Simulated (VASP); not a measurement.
Set up this calculation in VASP 6.6.1, as the native input.

```yaml
Task: single point
Functional: PBE
Potentials_or_basis: VASP PAW PBE potentials, release 64 (Si, Ge_d)
Cutoff: 500 eV
k_mesh: 6 × 6 × 2
Occupations: gaussian, width 0.1 eV
Spin: no spin polarisation
Dipole_correction: no
Further_INCAR_settings: ALGO = Normal; EDIFF = 1e-06; NBANDS = 41
```

The structure of SiGe2 lies in POSCAR:

```
SiGe2
1.0
    4.0039981331      0.0000000000      0.0000000000
   -2.0019990665      3.4675640999      0.0000000000
    0.0000000000      0.0000000000      9.7517697436
Si Ge
2 4
Direct
    0.6666666667      0.3333333333      0.4631715128
    0.3333333333      0.6666666667      0.5368284872
    0.0000000000      0.0000000000      0.1270497169
    0.6666666667      0.3333333333      0.2143098111
    0.0000000000      0.0000000000      0.8729502831
    0.3333333333      0.6666666667      0.7856901889
```

The input as run:

INCAR

```
SYSTEM = SiGe2
PREC = Accurate
ENCUT = 500
EDIFF = 1E-6
ISMEAR = 0
SIGMA = 0.1
LREAL = .FALSE.
LASPH = .TRUE.
NELM = 120
ALGO = Normal
ISIF = 2
LWAVE = .FALSE.
LCHARG = .TRUE.
GGA = PE
LELF = .TRUE.
LVHAR = .TRUE.
NBANDS = 41
GGA_COMPAT = .FALSE.
```

KPOINTS

```
regular mesh
0
G
  6 6 2
  0 0 0
```

Potentials or basis: VASP PAW PBE potentials, release 64 (Si, Ge_d).

The run is started by

```console
$ cat potpaw_PBE.64/Si/POTCAR potpaw_PBE.64/Ge_d/POTCAR > POTCAR
$ mpirun -np 1 vasp_std > vasp.out
```

Results of the run:

- Pressure: -0.1 GPa
- Largest force: 0.075 eV/Å
- Band gap on the k mesh: 0.22 eV

It took 97 s on 1 thread of Intel Xeon 8481C (shared host), peak memory 0.26 GiB.
